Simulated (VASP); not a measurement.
# Li (R-3m) in VASP: further runs, part 2 of 3

VASP 6.6.1. Earlier steps stand in the parts before.

### 3 Electric field gradients, PBE (20.64 Å³/atom)

This run uses another cell than the first one, of 20.64 Å³/atom.

Contents of INCAR:

```
PREC     = Accurate       # precision mode
ENCUT    = 520            # plane-wave cutoff, eV
EDIFF    = 1E-8           # SCF threshold, eV
ISMEAR   = -1             # smearing method
SIGMA    = 0.05           # smearing width, eV
LREAL    = False          # projectors in reciprocal space
LASPH    = True           # aspherical terms in the spheres
NELM     = 100            # most SCF steps
ALGO     = Normal         # electronic algorithm
ISIF     = 2              # what is computed and relaxed
LWAVE    = False          # write WAVECAR
LCHARG   = False          # write CHGCAR
GGA      = PE             # functional
LEFG     = True         
NBANDS   = 12             # bands
```

Contents of KPOINTS:

```
regular mesh
0
Gamma
  12 12 12
```

Contents of POSCAR:

```
Li
1.0
    1.5400926188      0.8891728880      7.5373702775
   -1.5400926188      0.8891728880      7.5373702775
    0.0000000000     -1.7783457762      7.5373702775
Li
3
Direct
    0.0000000000      0.0000000000      0.0000000000
    0.2220000000      0.2220000000      0.2220000000
    0.7780000000      0.7780000000      0.7780000000
```

Potentials or basis: VASP PAW PBE potentials, release 64 (Li_sv).

Launch:

```sh
$ cat potpaw_PBE.64/Li_sv/POTCAR > POTCAR
$ mpirun -np 1 vasp_std > vasp.out
```

OUTCAR:

```text
PREC = Accurate
   ENCUT = 520
   EDIFF = 1E-8
   ISMEAR = -1
   LREAL = False
   LASPH = True
   NELM = 100
   ISIF = 2
   GGA = PE

 ion  position               nearest neighbor table
   1  0.000  0.000  0.000-
   2  0.222  0.222  0.222-
   3  0.778  0.778  0.778-

  LATTYP: Found a trigonal (rhomboedric) cell.
 ALAT       =     7.7443182011
 COS(alpha) =     0.9209034946

  Lattice vectors:

 A1 = (   1.5400926188,   0.8891728880,   7.5373702775)
 A2 = (  -1.5400926188,   0.8891728880,   7.5373702775)
 A3 = (   0.0000000000,  -1.7783457762,   7.5373702775)

Analysis of symmetry for initial positions (statically):
=====================================================================
 Subroutine PRICEL returns:
 Original cell was already a primitive cell.

 Routine SETGRP: Setting up the symmetry group for a
 trigonal (rhombohedral) supercell.

 Subroutine GETGRP returns: Found 12 space group operations
 (whereof 12 operations were pure point group operations)
 out of a pool of 12 trial point group operations.

The static configuration has the point symmetry D_3d.

Analysis of symmetry for dynamics (positions and initial velocities):
=====================================================================
 Subroutine PRICEL returns:
 Original cell was already a primitive cell.

 Routine SETGRP: Setting up the symmetry group for a
 trigonal (rhombohedral) supercell.

 Subroutine GETGRP returns: Found 12 space group operations
 (whereof 12 operations were pure point group operations)
[... 512 lines left out ...]
      7       4.1822      0.00000
      8       4.4247      0.00000
      9       5.0284      0.00000
     10       6.8922      0.00000
     11       7.4384      0.00000
     12       9.0932      0.00000

 [... further k-points ...]

------------------------ aborting loop because EDIFF is reached ----------------------------------------

  FORCE on cell =-STRESS in cart. coord.  units (eV):
  Direction    XX          YY          ZZ          XY          YZ          ZX
  --------------------------------------------------------------------------------------
  -------------------------------------------------------------------------------------
  Total       -0.0934131     -0.0934131     -0.2083628     -0.0000000      0.0000000      0.0000000
  in kB       -2.4166522     -2.4166522     -5.3904697     -0.0000000      0.0000000      0.0000000
  external PRESSURE =      -3.4079247 kB  Pullay stress =       0.0000000 kB

 VOLUME and BASIS-vectors are now :
 -----------------------------------------------------------------------------
  energy-cutoff  :      520.00
  volume of cell :       61.93
      direct lattice vectors                 reciprocal lattice vectors
     1.540092619  0.889172888  7.537370277     0.324655799  0.187440113  0.044224089
    -1.540092619  0.889172888  7.537370277    -0.324655799  0.187440113  0.044224089
     0.000000000 -1.778345776  7.537370277     0.000000000 -0.374880226  0.044224089

 POSITION                                       TOTAL-FORCE (eV/Angst)
 -----------------------------------------------------------------------------------
      0.00000      0.00000      0.00000         0.000000      0.000000      0.000000
      0.00000     -0.00000      5.01989         0.000000     -0.000000      0.009545
      0.00000     -0.00000     17.59222         0.000000      0.000000     -0.009545
 -----------------------------------------------------------------------------------
    total drift:                               -0.000000     -0.000000      0.000000

  FREE ENERGIE OF THE ION-ELECTRON SYSTEM (eV)
  ---------------------------------------------------
  free  energy   TOTEN  =        -5.7271505847 eV

  energy  without entropy=       -5.7160030559  energy(sigma->0) =       -5.72157682

 Electric field gradients (V/A^2)
---------------------------------------------------------------------
 ion       V_xx      V_yy      V_zz      V_xy      V_xz      V_yz
---------------------------------------------------------------------
   1      -0.036    -0.036     0.071    -0.000    -0.000     0.000
   2      -0.043    -0.043     0.087    -0.000    -0.000     0.000
   3      -0.043    -0.043     0.087    -0.000     0.000     0.000
---------------------------------------------------------------------

 Electric field gradients after diagonalization (V/A^2)
 (convention: |V_zz| > |V_xx| > |V_yy|)
----------------------------------------------------------------------
 ion       V_xx      V_yy      V_zz     asymmetry (V_yy - V_xx)/ V_zz
----------------------------------------------------------------------
   1      -0.036    -0.036     0.071       0.000
   2      -0.043    -0.043     0.087       0.000
   3      -0.043    -0.043     0.087       0.000
----------------------------------------------------------------------

           NMR quadrupolar parameters

 Cq : quadrupolar parameter    Cq=e*Q*V_zz/h
 eta: asymmetry parameters     (V_yy - V_xx)/ V_zz
 Q  : nuclear electric quadrupole moment in mb (millibarn)
----------------------------------------------------------------------
 ion       Cq(MHz)       eta       Q (mb)
----------------------------------------------------------------------
   1       0.000       0.000       1.000
   2       0.000       0.000       1.000
   3       0.000       0.000       1.000
----------------------------------------------------------------------
```

OSZICAR:

```text
N       E                     dE             d eps       ncg     rms          rms(c)
DAV:   1     0.259380682388E+02    0.25938E+02   -0.35618E+03  4536   0.660E+02
DAV:   2     0.188277622713E+00   -0.25750E+02   -0.25027E+02  5504   0.150E+02
DAV:   3    -0.562841667262E+01   -0.58167E+01   -0.57723E+01  8636   0.385E+01
DAV:   4    -0.573017141724E+01   -0.10175E+00   -0.10169E+00  6048   0.830E+00
DAV:   5    -0.573234280784E+01   -0.21714E-02   -0.21713E-02  7096   0.991E-01    0.396E-01
DAV:   6    -0.572890098977E+01    0.34418E-02   -0.15889E-03  7912   0.181E-01    0.225E-01
DAV:   7    -0.572716139953E+01    0.17396E-02   -0.16526E-03  8848   0.194E-01    0.408E-02
DAV:   8    -0.572715284520E+01    0.85543E-05   -0.87493E-05  7180   0.694E-02    0.251E-02
DAV:   9    -0.572715100568E+01    0.18395E-05   -0.12833E-05  7292   0.184E-02    0.115E-03
DAV:  10    -0.572715074607E+01    0.25961E-06   -0.91645E-08  6212   0.244E-03    0.364E-04
DAV:  11    -0.572715052591E+01    0.22016E-06   -0.17117E-08  5812   0.106E-03    0.122E-04
DAV:  12    -0.572715055723E+01   -0.31314E-07   -0.19664E-09  4196   0.427E-04    0.430E-05
DAV:  13    -0.572715058452E+01   -0.27292E-07   -0.43811E-10  3868   0.249E-04    0.315E-06
DAV:  14    -0.572715058467E+01   -0.15029E-09   -0.82895E-11  3644   0.999E-05
   1 F= -.57271506E+01 E0= -.57215768E+01  d E =-.111475E-01
```

Run time: 20 min. Hardware: 1 thread of Intel Xeon 8259CL, shared host; peak memory 0.5 GiB.

What came out:

```yaml
Free_energy: -5.7272 eV
Largest_force: 0.010 eV/Å
Band_gap_on_the_k_mesh: zero (an odd number of electrons rules out a gap without spin polarisation)
Largest_electric_field_gradient_by_atom: Li +0.07, +0.09 (each value once) V/Å²
```

Forces in eV/Å, atoms in the order of the input:
```
Li   0.000  0.000  0.000
Li   0.000  0.000  0.010
Li   0.000  0.000 -0.010
```

Caveat: the cutoff is under 1.25 times the usual one of these potentials, so pressure, stress and relaxed cells hold a basis-set (Pulay) error; without QUAD_EFG the Cq values of the log hold for a quadrupole moment of 1 mb, not for the nuclei.

(Continued in part 3 of 3.)
